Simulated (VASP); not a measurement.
A run of VASP 6.6.1 is set up as follows.

Contents of INCAR:

```
  ALGO = Normal
  EDIFF = 1E-6
  ENCUT = 600
  GGA = PS
  GGA_COMPAT = False
  ISIF = 2
  ISMEAR = 0
  LASPH = True
  LCHARG = False
  LREAL = False
  LWAVE = False
  NBANDS = 16
  NELM = 120
  PREC = Accurate
  SIGMA = 0.1
```

File KPOINTS:

```
k-points
0
Gamma
  8 8 8
```

File POSCAR:

```
VN
1.0
    0.0000000000      2.0600010983      2.0600010983
    2.0600010983      0.0000000000      2.0600010983
    2.0600010983      2.0600010983      0.0000000000
V N
1 1
Direct
    0.5000000000      0.5000000000      0.5000000000
    0.0000000000      0.0000000000      0.0000000000
```

Potentials or basis: VASP PAW PBE potentials, release 64 (V_sv, N).

Run with:

```bash
$ cat potpaw_PBE.64/V_sv/POTCAR potpaw_PBE.64/N/POTCAR > POTCAR
$ mpirun -np 1 vasp_std > vasp.out
```

Problem. Estimate the band gap on the k mesh.

Solution. Zero (band 9 reaches 12.46 eV, above the bottom of band 10 at 10.30 eV).

Problem. What does it give for the pressure?

Solution. -10.5 GPa.

Caveat: the PAW data sets were made with another functional, which shifts forces and pressure a little; the run has no spin polarisation. With open d or f shells a metallic result of PBEsol can be an artefact of self-interaction; +U or a hybrid may open a gap.

Timing: the PBEsol single point behind this (2 atoms in its input) took 3.9 s of wall time on one MPI rank of Intel Xeon 6975P-C (Granite Rapids). The host was shared, so the time is rough.
